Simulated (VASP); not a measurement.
The system is BaTe.

```xyz
2
Lattice="0.0000 3.9142 3.9142 3.9142 0.0000 3.9142 3.9142 3.9142 0.0000" Properties=species:S:1:pos:R:3 pbc="T T T"
Ba    0.0000    0.0000    0.0000
Te    1.9571    1.9571    1.9571
```

Base run:

| Property | Result |
| --- | --- |
| Program | VASP 6.6.1 |
| Functional | PBE |
| Potentials or basis | VASP PAW PBE potentials, release 64 (Ba_sv, Te) |
| Cutoff | 500 eV |
| k mesh | 6 × 6 × 6 |
| Occupations | gaussian, width 0.01 eV |
| Spin | no spin polarisation |

Its results: band gap on the k mesh 2.58 eV, indirect (least direct gap 2.92 eV); pressure 0.2 GPa.

Problem. The run is repeated on the same cell with these changes: functional from PBE to r2SCAN; cutoff from 500 eV to 550 eV; k mesh from 6 × 6 × 6 to 2 × 2 × 2. What comes out?

Solution. Band gap on the k mesh 2.93 eV, indirect (least direct gap 3.16 eV); pressure 0.4 GPa.

Several settings changed at once, so the effect can't be laid on one alone.

Caveats: some runs use coarse meshes; spin-orbit coupling is left out, which moves the levels of the heavy elements; the PAW data sets were made with another functional, which shifts forces and pressure a little (some runs).

A k mesh can miss the band edges.

Wall-clock times with 2 atoms in the input: PBE single point, 49 s; r2SCAN single point, 2 min. They ran on one MPI rank of Intel Xeon 8259CL. Launch command: `mpirun -np 1 vasp_std > vasp.out`. Each time covers all that its run computed. The hosts were shared with other jobs, which can slow a run.
